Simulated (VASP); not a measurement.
CaF2, 3 atoms in the cell. Symmetry: Fm-3m, No. 225, cubic system. The conventional cell has a = 5.511 Å, b = 5.511 Å, c = 5.511 Å, α = 90.00°, β = 90.00°, γ = 90.00°. Ca (site symmetry m-3m) has 8 F at 2.39 Å within 3.2 Å. Within 3.2 Å of F (site symmetry -43m) lie 4 Ca at 2.39 Å and 6 F at 2.76 Å. 

| Property | Result |
| --- | --- |
| Program | VASP 6.6.1 |
| Task | single point |
| Functional | PBE |
| Potentials or basis | VASP PAW PBE potentials, release 64 (Ca_sv, F) |
| Cutoff | 600 eV |
| k mesh | 8 × 8 × 8 |
| Occupations | gaussian, width 0.01 eV |
| Spin | no spin polarisation |
| Dipole correction | no |
| Further INCAR settings | ALGO = Normal; EDIFF = 1e-06; NBANDS = 19 |

Potentials or basis: VASP PAW PBE potentials, release 64 (Ca_sv, F).

Run with:

```console
$ cat potpaw_PBE.64/Ca_sv/POTCAR potpaw_PBE.64/F/POTCAR > POTCAR
$ mpirun -np 1 vasp_std > vasp.out
```

Hardware: 1 thread of Intel Xeon 8259CL, on a shared host.

**Question.** Estimate the wall time of this run.

**Answer.** It took 37 s on 1 thread of Intel Xeon 8259CL (shared host), peak memory 0.18 GiB. Counts: scf iterations 13, k points 29.
